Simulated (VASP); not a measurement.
# Al32Ga (a cell with a defect) in VASP: single point with LDA

Aim: the single point of Al32Ga (a cell with a defect) with LDA.

Program: VASP 6.6.1. These are calculated values, not measurements. Logs are shortened: lines on timing, memory, paths and dates and some standing lists are left out, and cuts for length are marked.

### Step 1. The cell of the first run

The cell holds a defect, 33 atoms: a = 8.100 Å, b = 8.100 Å, c = 8.100 Å, α = 90.00°, β = 90.00°, γ = 90.00°.

### Step 2. Single point, LDA

INCAR reads:

```
SYSTEM = Al32Ga
  PREC = Accurate
  ENCUT = 520
  EDIFF = 1E-7
  ISMEAR = 0
  SIGMA = 0.05
  LREAL = Auto
  LASPH = .TRUE.
  NELM = 80
  ALGO = Normal
  ISIF = 2
  LWAVE = .FALSE.
  LCHARG = .FALSE.
  GGA = CA
  NBANDS = 76
```

KPOINTS reads:

```
regular mesh
0
G
  2 2 2
  0 0 0
```

POSCAR reads:

```
Al32Ga
1.0
    8.1000000000      0.0000000000      0.0000000000
    0.0000000000      8.1000000000      0.0000000000
    0.0000000000      0.0000000000      8.1000000000
Al Ga
32 1
Direct
    0.5124598765     -0.0002322222     -0.0002025926
    0.7496754321      0.2372624691     -0.0002016049
    0.7498188889     -0.0001356790      0.2524618519
   -0.0127902469     -0.0002327160     -0.0002016049
    0.2499204938      0.1958893827     -0.0000743210
    0.5532253086      0.4999302469     -0.0000764198
    0.7496755556      0.7624867901     -0.0002020988
    0.2497577778     -0.0002320988      0.2624804938
    0.5020591358      0.2475560494      0.2520945679
    0.7496756790      0.4998244444      0.2624716049
    0.5024269136     -0.0001356790      0.4998456790
    0.7498170370      0.2471885185      0.4998439506
    0.7498169136     -0.0001372840      0.7471640741
   -0.0542677778      0.4999322222     -0.0000739506
    0.2499190123      0.8033880247     -0.0000750617
   -0.0024449383      0.2476151852      0.2520277778
    0.2499185185      0.4999312346      0.3033264198
    0.5021040741      0.7521624691      0.2521388889
   -0.0028724691     -0.0001374074      0.4998435802
    0.2497587654      0.2372579012      0.4997312346
    0.5124564198      0.4998240741      0.4997314815
    0.7498188889      0.7524855556      0.4998455556
    0.2497587654     -0.0002325926      0.7372361728
    0.5020055556      0.2476027160      0.7475785185
    0.7496754321      0.4998249383      0.7372439506
   -0.0024839506      0.7520977778      0.2520737037
   -0.0127871605      0.4998249383      0.4997312346
    0.2497580247      0.7624922222      0.4997317284
   -0.0023940741      0.2476680247      0.7476429630
    0.2499208642      0.4999320988      0.6958292593
    0.5020513580      0.7521107407      0.7475393827
   -0.0024376543      0.7520435802      0.7475983951
    0.2492960494      0.4995120988     -0.0005701235
```

Potentials or basis: VASP PAW LDA potentials, release 64 (Al, Ga_d).

On the command line:

```
cat potpaw_LDA.64/Al/POTCAR potpaw_LDA.64/Ga_d/POTCAR > POTCAR
mpirun -np 1 vasp_std > vasp.out
```

OUTCAR:

```text
SYSTEM = Al32Ga
   PREC = Accurate
   ENCUT = 520
   EDIFF = 1E-7
   ISMEAR = 0
   LREAL = Auto
   LASPH = .TRUE.
   NELM = 80
   ISIF = 2
   GGA = CA

 ion  position               nearest neighbor table
   1  0.512  1.000  1.000-   5 2.65  15 2.66   7 2.72   2 2.72  13 2.81   3 2.81  31 2.86  18 2.86
                            24 2.87   9 2.87  23 3.01   8 3.01
   2  0.750  0.237  1.000-  14 2.65   6 2.66   1 2.72   4 2.72  13 2.81   3 2.81  24 2.86   9 2.86
                            29 2.87  16 2.87  25 3.01  10 3.01
   3  0.750  1.000  0.252-   1 2.81   7 2.81   4 2.81   2 2.81  19 2.83  12 2.83  22 2.83  11 2.83
                            18 2.84   9 2.84  26 2.84  16 2.84
   4  0.987  1.000  1.000-   5 2.66  15 2.66   7 2.72   2 2.72  13 2.81   3 2.81  32 2.86  26 2.86
                            29 2.87  16 2.87  23 3.01   8 3.01
   5  0.250  0.196  1.000-  33 2.46   1 2.65   8 2.65  23 2.66   4 2.66   9 2.92  24 2.92  16 2.92
                            29 2.92  15 3.18
   6  0.553  0.500  1.000-  33 2.46  10 2.66   7 2.66   2 2.66  25 2.66  18 2.92   9 2.92  31 2.92
                            24 2.92  14 3.18
   7  0.750  0.762  1.000-  14 2.65   6 2.66   1 2.72   4 2.72  13 2.81   3 2.81  31 2.86  18 2.86
                            32 2.87  26 2.87  25 3.01  10 3.01
   8  0.250  1.000  0.262-   5 2.65  15 2.66  28 2.72  20 2.72  19 2.81  11 2.81  26 2.86  18 2.86
                            16 2.87   9 2.87   4 3.01   1 3.01
   9  0.502  0.248  0.252-  11 2.84   3 2.84  12 2.84  10 2.86  21 2.86   2 2.86  20 2.86   1 2.87
[... 32 lines left out ...]
                            29 2.87  32 2.87   2 3.01   7 3.01
  26  0.998  0.752  0.252-   3 2.84  22 2.84  19 2.84  28 2.86   8 2.86  27 2.86   4 2.86  10 2.87
                             7 2.87  14 2.92  15 2.92  17 2.92
  27  0.987  0.500  0.500-  30 2.66  17 2.66  10 2.72  25 2.72  12 2.81  22 2.81  16 2.86  26 2.86
                            29 2.87  32 2.87  20 3.01  28 3.01
  28  0.250  0.762  0.500-  30 2.65  17 2.66   8 2.72  23 2.72  19 2.81  11 2.81  26 2.86  18 2.86
                            32 2.87  31 2.87  27 3.01  21 3.01
  29  0.998  0.248  0.748-  12 2.84  13 2.84  19 2.84  23 2.87   4 2.87  20 2.87  27 2.87   2 2.87
                            25 2.87  14 2.92  30 2.92   5 2.92
  30  0.250  0.500  0.696-  33 2.46  21 2.65  28 2.65  20 2.66  27 2.66  31 2.92  24 2.92  32 2.92
                            29 2.92  17 3.18
  31  0.502  0.752  0.748-  11 2.84  22 2.84  13 2.84   7 2.86  25 2.86   1 2.86  23 2.86  21 2.87
                            28 2.87  30 2.92  15 2.92   6 2.92
  32  0.998  0.752  0.748-  22 2.84  13 2.84  19 2.84  23 2.86   4 2.86  28 2.87  27 2.87   7 2.87
                            25 2.87  14 2.92  30 2.92  15 2.92
  33  0.249  0.500  0.999-  14 2.46  30 2.46   5 2.46  15 2.46  17 2.46   6 2.46

  LATTYP: Found a simple cubic cell.
 ALAT       =     8.1000000000

  Lattice vectors:

 A1 = (   8.1000000000,   0.0000000000,   0.0000000000)
 A2 = (   0.0000000000,   8.1000000000,   0.0000000000)
 A3 = (   0.0000000000,   0.0000000000,   8.1000000000)

Analysis of symmetry for initial positions (statically):
=====================================================================
 Subroutine PRICEL returns:
 Original cell was already a primitive cell.

 Routine SETGRP: Setting up the symmetry group for a
 simple cubic supercell.

 Subroutine GETGRP returns: Found  1 space group operations
 (whereof  1 operations were pure point group operations)
 out of a pool of 48 trial point group operations.

The static configuration has the point symmetry C_1 .

Analysis of symmetry for dynamics (positions and initial velocities):
=====================================================================
 Subroutine PRICEL returns:
 Original cell was already a primitive cell.

 Routine SETGRP: Setting up the symmetry group for a
 simple cubic supercell.

 Subroutine GETGRP returns: Found  1 space group operations
 (whereof  1 operations were pure point group operations)
 out of a pool of 48 trial point group operations.

The dynamic configuration has the point symmetry C_1 .

 Subroutine INISYM returns: Found  1 space group operations
 (whereof  1 operations are pure point group operations),
 and found     1 'primitive' translations

----------------------------------------------------------------------------------------

                                     Primitive cell

  volume of cell :     531.4410

  direct lattice vectors                    reciprocal lattice vectors
     8.100000000  0.000000000  0.000000000     0.123456790  0.000000000  0.000000000
[... 85 lines left out ...]
 Generating k-lattice:

  Cartesian coordinates                     Fractional coordinates (reciprocal lattice)
     0.061728395  0.000000000  0.000000000     0.500000000  0.000000000  0.000000000
     0.000000000  0.061728395  0.000000000     0.000000000  0.500000000  0.000000000
     0.000000000  0.000000000  0.061728395     0.000000000  0.000000000  0.500000000

  Length of vectors
     0.061728395  0.061728395  0.061728395

  Shift w.r.t. Gamma in fractional coordinates (k-lattice)
     0.000000000  0.000000000  0.000000000

 Subroutine IBZKPT returns following result:
 ===========================================

 Found      8 irreducible k-points:

 Following reciprocal coordinates:
            Coordinates               Weight
  0.000000  0.000000  0.000000      1.000000
  0.500000  0.000000  0.000000      1.000000
  0.000000  0.500000  0.000000      1.000000
  0.000000  0.000000  0.500000      1.000000
  0.500000  0.500000  0.000000      1.000000
  0.000000  0.500000  0.500000      1.000000
  0.500000  0.000000  0.500000      1.000000
  0.500000  0.500000  0.500000      1.000000
   k-points           NKPTS =      8   k-points in BZ     NKDIM =      8   number of bands    NBANDS=     76
   number of dos      NEDOS =    301   number of ions     NIONS =     33
   total plane-waves  NPLWV = 216000
   dimension x,y,z NGX =    60 NGY =   60 NGZ =   60
   dimension x,y,z NGXF=   120 NGYF=  120 NGZF=  120
   ions per type =              32   1
   NGX,Y,Z   is equivalent  to a cutoff of  12.31, 12.31, 12.31 a.u.
   NGXF,Y,Z  is equivalent  to a cutoff of  24.63, 24.63, 24.63 a.u.
 SYSTEM =  Al32Ga
   PREC   = accura    normal or accurate (medium, high low for compatibility)
   ISTART =      0    job   : 0-new  1-cont  2-samecut
   ICHARG =      2    charge: 1-file 2-atom 10-const
   ISPIN  =      1    spin polarized calculation?
   LNONCOLLINEAR =      F non collinear calculations
   LSORBIT =      F    spin-orbit coupling
   LASPH  =      T    aspherical Exc in radial PAW
   ENCUT  =  520.0 eV  38.22 Ry    6.18 a.u.  15.06 15.06 15.06*2*pi/ulx,y,z
   NELM   =     80;   NELMIN=  2; NELMDL= -5     # of ELM steps
   EDIFF  = 0.1E-06   stopping-criterion for ELM
   LREAL  =      T    real-space projection
   EDIFFG = 0.1E-05   stopping-criterion for IOM
   NSW    =      0    number of steps for IOM
   IBRION =     -1    ionic relax: 0-MD 1-quasi-New 2-CG
   NFREE  =      0    steps in history (QN), initial steepest desc. (CG)
   ISIF   =      2    stress and relaxation
   ISYM   =      2    0-nonsym 1-usesym 2-fastsym
   POTIM  = 0.5000    time-step for ionic-motion
   TEBEG  =    0.0;   TEEND  =   0.0 temperature during run
   PSTRESS=    0.0 pullay stress
   NELECT =     109.0000    total number of electrons
   NUPDOWN=      -1.0000    fix difference up-down
   EMIN   =  10.00;   EMAX   =-10.00  energy-range for DOS
   EFERMI =   0.00;   METHOD = LEGACY
   ISMEAR =     0;   SIGMA  =   0.05  broadening in eV -4-tet -1-fermi 0-gaus
   EFERMI_NEDOS =   21; number of points for ismear=-14 and -15
   IALGO  =     38    algorithm
   IMIX   =      4    mixing-type and parameters
     AMIX     =   0.40;   BMIX     =  1.00
     AMIX_MAG =   1.60;   BMIX_MAG =  1.00
  volume/ion in A,a.u.               =      16.10       108.68
  Fermi-wavevector in a.u.,A,eV,Ry     =   0.965455  1.824445 12.682033  0.932103
  Thomas-Fermi vector in A             =   2.095173
   LORBIT       =      0    0 simple, 1 ext, 2 COOP (PROOUT), +10 PAW based schemes
   GGA     = CA    functional components
   LHFCALC =     F    Hartree Fock is set to
   AEXX    =    0.0000 exact exchange contribution
   IVDW    =     0    specifies the selected vdW correction
   LEPSILON=     F    determine dielectric tensor
   LRPA    =     F    only Hartree local field effects (RPA)
 non-spin polarized calculation
 Gauss-broadening in eV      SIGMA  =   0.05
  energy-cutoff  :      520.00
  volume of cell :      531.44
 maximum number of plane-waves:     14400
   NGX = 31   NGY = 31   NGZ = 31

 number of electron     109.0000017 magnetization

 Free energy of the ion-electron system (eV)
  ---------------------------------------------------
  ext. energy  EPLUGINS =         0.00000000
  ---------------------------------------------------
  free energy    TOTEN  =      -136.61346501 eV

  energy without entropy =     -136.59710859  energy(sigma->0) =     -136.60528680

 E-fermi :   7.6737     XC(G=0): -10.4701

 val. band max:        7.6556509204   @ k =   0.0000   0.5000   0.0000
 cond. band min:       7.7008899065   @ k =   0.0000   0.0000   0.0000
 fundamental gap:      0.0452389861
 Fermi energy:         7.6737271558

 k-point     1 :       0.0000    0.0000    0.0000
  band No.  band energies     occupation
      1      -7.3600      2.00000
      2      -7.3600      2.00000
      3      -7.2542      2.00000
      4      -7.2542      2.00000
      5      -7.2542      2.00000
      6      -3.3340      2.00000
[... 541 lines left out ...]
     65      10.9469      0.00000
     66      10.9469      0.00000
 [bands above 66 left out]

------------------------ aborting loop because EDIFF is reached ----------------------------------------

  FORCE on cell =-STRESS in cart. coord.  units (eV):
  Direction    XX          YY          ZZ          XY          YZ          ZX
  --------------------------------------------------------------------------------------
  -------------------------------------------------------------------------------------
  Total        2.2917262      2.2929789      2.2921313     -0.0052954     -0.0041319     -0.0070273
  in kB        6.9090488      6.9128254      6.9102699     -0.0159643     -0.0124568     -0.0211856
  external PRESSURE =       6.9107147 kB  Pullay stress =       0.0000000 kB

 VOLUME and BASIS-vectors are now :
 -----------------------------------------------------------------------------
  energy-cutoff  :      520.00
  volume of cell :      531.44
      direct lattice vectors                 reciprocal lattice vectors
     8.100000000  0.000000000  0.000000000     0.123456790  0.000000000  0.000000000
     0.000000000  8.100000000  0.000000000     0.000000000  0.123456790  0.000000000
     0.000000000  0.000000000  8.100000000     0.000000000  0.000000000  0.123456790

 POSITION                                       TOTAL-FORCE (eV/Angst)
 -----------------------------------------------------------------------------------
      4.15092      8.09812      8.09836         0.008686      0.000504     -0.000224
      6.07237      1.92183      8.09837         0.001116     -0.009471     -0.000142
      6.07353      8.09890      2.04494         0.000090     -0.000099     -0.006374
      7.99640      8.09812      8.09837        -0.009515      0.000909     -0.000175
      2.02436      1.58670      8.09940        -0.000718     -0.019241     -0.000454
      4.48112      4.04943      8.09938         0.015913     -0.000695     -0.000727
[... 25 lines left out ...]
      8.08026      6.09155      6.05555        -0.002491      0.002045     -0.002431
      2.01930      4.04605      8.09538         0.007801      0.005638      0.006577
 -----------------------------------------------------------------------------------
    total drift:                               -0.003339     -0.001189     -0.003626

  FREE ENERGIE OF THE ION-ELECTRON SYSTEM (eV)
  ---------------------------------------------------
  free  energy   TOTEN  =      -136.6134650114 eV

  energy  without entropy=     -136.5971085904  energy(sigma->0) =     -136.60528680
```

Wall time 3.3 min (1 thread of Intel Xeon 6975P-C (Granite Rapids), shared host); peak memory 0.49 GiB.

Results:

| Quantity | Value |
| --- | --- |
| Free energy | -136.6135 eV |
| Pressure | 0.7 GPa |
| Largest force | 0.019 eV/Å |
| Band gap on the k mesh | zero (an odd number of electrons rules out a gap without spin polarisation) |

Forces on the atoms (eV/Å):
```
Al   0.009  0.001  0.000
Al   0.001 -0.009  0.000
Al   0.000  0.000 -0.006
Al  -0.010  0.001  0.000
Al  -0.001 -0.019  0.000
Al   0.016 -0.001 -0.001
Al   0.001  0.009  0.000
Al   0.000  0.000  0.009
Al   0.002 -0.003  0.002
Al   0.001  0.000  0.009
Al  -0.006  0.000  0.000
Al   0.000  0.006  0.000
Al   0.000  0.000  0.006
Al  -0.018  0.000  0.000
Al  -0.001  0.016 -0.001
Al  -0.002 -0.002  0.002
Al  -0.001 -0.001  0.016
Al   0.002  0.003  0.003
Al   0.007  0.000  0.000
Al   0.000 -0.009  0.001
Al   0.009  0.000  0.001
Al   0.000 -0.006  0.000
Al   0.000  0.001 -0.009
Al   0.002 -0.002 -0.003
Al   0.001  0.000 -0.010
Al  -0.003  0.002  0.002
Al  -0.010  0.000  0.001
Al  -0.001  0.009  0.000
Al  -0.003 -0.003 -0.003
Al  -0.001  0.000 -0.019
Al   0.002  0.002 -0.003
Al  -0.002  0.002 -0.002
Ga   0.008  0.006  0.007
```

Caveat: the k points lie up to 0.39 Å⁻¹ apart, too coarse for converged energies and pressures of a metal.

The gap in the log of VASP goes by the Fermi energy; the results here count the filled bands.